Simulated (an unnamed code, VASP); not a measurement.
One calculation of Co, two programs

```
Co
1.0
     0.00000    1.73320    1.73320
     1.73320    0.00000    1.73320
     1.73320    1.73320    0.00000
Co
1
Cartesian
  1.7332 1.7332 1.7332
```

Alike in both runs: functional PBEsol; k mesh 28 × 28 × 28; occupations gaussian, width 0.1 eV; collinear spin.

The unnamed code relaxed the structure, and its values are those at the end. VASP's run is a single point on that final structure, the one shown.

```csv
,VASP,unnamed code
version,VASP 6.6.1,unnamed code
potentials or method,"VASP PAW PBE potentials, release 64 (Co)","scalar-relativistic, plane waves, PAW"
plane-wave cutoff (eV),520,420
valence electrons in the cell,9,17
```

The unnamed code gave:

| Item | Value |
| --- | --- |
| gap on the k mesh at the Fermi level (eV) | none |
| pressure (GPa) | 0.0 |
| net moment per atom (μB) | 1.61 |
| size of the moment on the site where the two differ most (μB) | 1.66 |

Problem. Which values does VASP return?

Solution. gap on the k mesh at the Fermi level (eV): none; pressure (GPa): -0.9; net moment per atom (μB): 1.60; size of the moment on the site where the two differ most (μB): 1.60.

VASP's potentials were made for PBE, not for PBEsol. Site moments also hang on the region over which each program counts them. A gap of «none» marks a metal or a gap that the smearing closes. The functional is the same, so the differences come from potentials, cutoffs and numerics. VASP's potentials hold 9 valence electrons a cell and the unnamed code's 17, so a difference there can come from the potentials and not from the codes.
